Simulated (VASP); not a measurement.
# Ag (P6_3/mmc) in VASP: a series of runs, part 2 of 3

VASP 6.6.1.

## Step 4: Single point, PBEsol (strain -0.080 along x and y, +0.000 along z)

File INCAR:

```
ALGO = Fast
EDIFF = 1E-6
ENCUT = 520
GGA = PS
ISIF = 2
ISMEAR = 0
LASPH = T
LCHARG = F
LREAL = F
LWAVE = F
NBANDS = 18
NELM = 80
PREC = Accurate
SIGMA = 0.15
```

File KPOINTS:

```
k-points
0
Gamma
  24 24 14
```

File POSCAR:

```
Ag
1.0
    2.6376976549      0.0000000000      0.0000000000
   -1.3188488275      2.2843131767      0.0000000000
    0.0000000000      0.0000000000      4.6907149289
Ag
2
Direct
    0.3333333333      0.6666666667      0.2500000000
    0.6666666667      0.3333333333      0.7500000000
```

Potentials or basis: VASP PAW PBE potentials, release 64 (Ag).

Launch:

```
$ cat potpaw_PBE.64/Ag/POTCAR > POTCAR
$ mpirun -np 1 vasp_std > vasp.out
```

OUTCAR:

```text
EDIFF = 1E-6
   ENCUT = 520
   GGA = PS
   ISIF = 2
   ISMEAR = 0
   LASPH = T
   LREAL = F
   NELM = 80
   PREC = Accurate

 ion  position               nearest neighbor table
   1  0.333  0.667  0.250-   2 2.80   2 2.80   2 2.80   2 2.80   2 2.80   2 2.80
   2  0.667  0.333  0.750-   1 2.80   1 2.80   1 2.80   1 2.80   1 2.80   1 2.80

  LATTYP: Found a hexagonal cell.
 ALAT       =     2.6376976549
 C/A-ratio  =     1.7783368462

  Lattice vectors:

 A1 = (   2.6376976549,   0.0000000000,   0.0000000000)
 A2 = (  -1.3188488275,   2.2843131767,   0.0000000000)
 A3 = (   0.0000000000,   0.0000000000,   4.6907149289)

Analysis of symmetry for initial positions (statically):
=====================================================================
 Subroutine PRICEL returns:
 Original cell was already a primitive cell.

 Routine SETGRP: Setting up the symmetry group for a
 hexagonal supercell.

 Subroutine GETGRP returns: Found 24 space group operations
 (whereof 12 operations were pure point group operations)
 out of a pool of 24 trial point group operations.

The static configuration has the point symmetry D_3d.
 The point group associated with its full space group is D_6h.

Analysis of symmetry for dynamics (positions and initial velocities):
=====================================================================
 Subroutine PRICEL returns:
 Original cell was already a primitive cell.

 Routine SETGRP: Setting up the symmetry group for a
 hexagonal supercell.

 Subroutine GETGRP returns: Found 24 space group operations
 (whereof 12 operations were pure point group operations)
 out of a pool of 24 trial point group operations.

The dynamic configuration has the point symmetry D_3d.
 The point group associated with its full space group is D_6h.

 Subroutine INISYM returns: Found 24 space group operations
 (whereof 12 operations are pure point group operations),
 and found     1 'primitive' translations

[... 108 lines left out ...]
   EFERMI =   0.00;   METHOD = LEGACY
   ISMEAR =     0;   SIGMA  =   0.15  broadening in eV -4-tet -1-fermi 0-gaus
   EFERMI_NEDOS =   21; number of points for ismear=-14 and -15
   IALGO  =     68    algorithm
   IMIX   =      4    mixing-type and parameters
     AMIX     =   0.40;   BMIX     =  1.00
     AMIX_MAG =   1.60;   BMIX_MAG =  1.00
  volume/ion in A,a.u.               =      14.13        95.36
  Fermi-wavevector in a.u.,A,eV,Ry     =   1.505945  2.845824 30.856256  2.267871
  Thomas-Fermi vector in A             =   2.616727
   LORBIT       =      0    0 simple, 1 ext, 2 COOP (PROOUT), +10 PAW based schemes
   GGA     = PS    functional components
   LHFCALC =     F    Hartree Fock is set to
   AEXX    =    0.0000 exact exchange contribution
   IVDW    =     0    specifies the selected vdW correction
   LEPSILON=     F    determine dielectric tensor
   LRPA    =     F    only Hartree local field effects (RPA)
 non-spin polarized calculation
 RMM-DIIS sequential band-by-band and
 Gauss-broadening in eV      SIGMA  =   0.15
  energy-cutoff  :      520.00
  volume of cell :       28.26
 maximum number of plane-waves:       786
 NGX is ok and might be reduce to    20

 number of electron      22.0000009 magnetization

 Free energy of the ion-electron system (eV)
  ---------------------------------------------------
  ext. energy  EPLUGINS =         0.00000000
  ---------------------------------------------------
  free energy    TOTEN  =        -6.10487964 eV

  energy without entropy =       -6.09589019  energy(sigma->0) =       -6.10038492

 E-fermi :  11.2405     XC(G=0): -13.5627

 val. band max:       11.2265151709   @ k =   0.4167   0.0833   0.1429
 cond. band min:      11.2443843693   @ k =   0.3333   0.1667   0.1429
 fundamental gap:      0.0178691984
 Fermi energy:        11.2404612063

 k-point     1 :       0.0000    0.0000    0.0000
  band No.  band energies     occupation
      1       1.8056      2.00000
      2       3.2710      2.00000
      3       5.0745      2.00000
      4       5.6418      2.00000
      5       5.6418      2.00000
      6       5.8836      2.00000
[... 481 lines left out ...]
      5       5.9406      2.00000
      6       6.1190      2.00000
[... 10 lines left out ...]
     17      23.5986      0.00000
     18      27.8237      0.00000

 [... further k-points ...]
[... 5 lines left out ...]
  --------------------------------------------------------------------------------------
  -------------------------------------------------------------------------------------
  Total        6.9626900      6.9626900      3.3404770     -0.0000000      0.0000000      0.0000000
  in kB      394.7007418    394.7007418    189.3648490     -0.0000000      0.0000000      0.0000000
  external PRESSURE =     326.2554442 kB  Pullay stress =       0.0000000 kB

 VOLUME and BASIS-vectors are now :
 -----------------------------------------------------------------------------
  energy-cutoff  :      520.00
  volume of cell :       28.26
      direct lattice vectors                 reciprocal lattice vectors
     2.637697655  0.000000000  0.000000000     0.379118508  0.218884173  0.000000000
    -1.318848828  2.284313177  0.000000000     0.000000000  0.437768346  0.000000000
     0.000000000  0.000000000  4.690714929     0.000000000  0.000000000  0.213187119

 POSITION                                       TOTAL-FORCE (eV/Angst)
 -----------------------------------------------------------------------------------
     -0.00000      1.52288      1.17268        -0.000000      0.000000      0.000000
      1.31885      0.76144      3.51804         0.000000     -0.000000      0.000000
 -----------------------------------------------------------------------------------
    total drift:                               -0.000000      0.000000     -0.000000

  FREE ENERGIE OF THE ION-ELECTRON SYSTEM (eV)
  ---------------------------------------------------
  free  energy   TOTEN  =        -6.1048796425 eV

  energy  without entropy=       -6.0958901902  energy(sigma->0) =       -6.10038492
```

OSZICAR:

```text
N       E                     dE             d eps       ncg     rms          rms(c)
DAV:   1     0.129853473089E+03    0.12985E+03   -0.12018E+04 17592   0.126E+03
DAV:   2    -0.464767741325E+01   -0.13450E+03   -0.12845E+03 18174   0.283E+02
DAV:   3    -0.689474582344E+01   -0.22471E+01   -0.22397E+01 20324   0.410E+01
DAV:   4    -0.690120338907E+01   -0.64576E-02   -0.64570E-02 18960   0.214E+00
DAV:   5    -0.690124900303E+01   -0.45614E-04   -0.45615E-04 19332   0.190E-01    0.133E+01
RMM:   6    -0.616315855221E+01    0.73809E+00   -0.13487E+00 17610   0.972E+00    0.756E+00
RMM:   7    -0.611462081501E+01    0.48538E-01   -0.59101E-02 18485   0.235E+00    0.337E+00
RMM:   8    -0.610484814738E+01    0.97727E-02   -0.84648E-03 18663   0.857E-01    0.322E-01
RMM:   9    -0.610488648519E+01   -0.38338E-04   -0.72343E-04 20322   0.230E-01    0.135E-01
RMM:  10    -0.610488785736E+01   -0.13722E-05   -0.12547E-04 19862   0.878E-02    0.112E-01
RMM:  11    -0.610488261898E+01    0.52384E-05   -0.32177E-05 19513   0.344E-02    0.291E-02
RMM:  12    -0.610488000462E+01    0.26144E-05   -0.20275E-05 19064   0.361E-02    0.900E-03
RMM:  13    -0.610487964252E+01    0.36209E-06   -0.26447E-06 13513   0.978E-03
   1 F= -.61048796E+01 E0= -.61003849E+01  d E =-.898945E-02
```

stdout:

```text
POSCAR found type information on POSCAR Ag
 POSCAR found :  1 types and       2 ions
 scaLAPACK will be used
 -----------------------------------------------------------------------------
|                                                                             |
|                                                                             |
|     You enforced a specific xc type in the INCAR file but a different       |
|     I HOPE YOU KNOW WHAT YOU ARE DOING!                                     |
|                                                                             |
 -----------------------------------------------------------------------------

 LDA part: xc-table for (Slater+PW92), standard interpolation
 POSCAR, INCAR and KPOINTS ok, starting setup
 FFT: planning ... GRIDC
 FFT: planning ... GRID_SOFT
 FFT: planning ... GRID
 WAVECAR not read
 entering main loop
```

Wall time 3.1 min (1 thread of Intel Xeon Platinum 8259CL at 2.50GHz (Skylake/Cascade Lake), shared host); peak memory 0.3 GiB.

Results:

| Item | Value |
| --- | --- |
| Free energy | -6.1049 eV |
| Pressure | 32.6 GPa |
| Band gap on the k mesh | zero (bands 11 and 12 overlap by 8.73 eV) |

Stress tensor (GPa, compression positive):
```
39.47  0.00  0.00
 0.00 39.47  0.00
 0.00  0.00 18.94
```

Levels at points of the mesh, in eV from the Fermi level:
```
           k point  band 7  band 8  band 9  band 10  band 11  band 12  band 13  band 14  band 15  band 16
(0.00, 0.00, 0.00)   -5.36   -4.33   -4.33    -3.31    -3.31    -1.81     3.40    16.38    16.55    18.66
(0.50, 0.00, 0.00)   -4.32   -3.24   -2.83    -2.71     0.22     2.27     7.41     7.42    10.66    11.17
(0.00, 0.00, 0.50)   -5.58   -5.58   -3.70    -3.70    -3.70    -3.70    10.58    10.58    16.99    16.99
(0.50, 0.00, 0.50)   -3.48   -3.48   -2.76    -2.76     0.51     0.51     5.97     5.97    13.96    13.96
```

Caveat: the cell differs from its parent crystal (strain -0.080 along x and y, +0.000 along z); the stress differs along the axes, from 19 to 39 GPa; the PAW data sets were made with another functional, which shifts forces and pressure a little.

(Part 2 of 3 ends here.)

The gap in the log of VASP goes by the Fermi energy; the results here count the filled bands.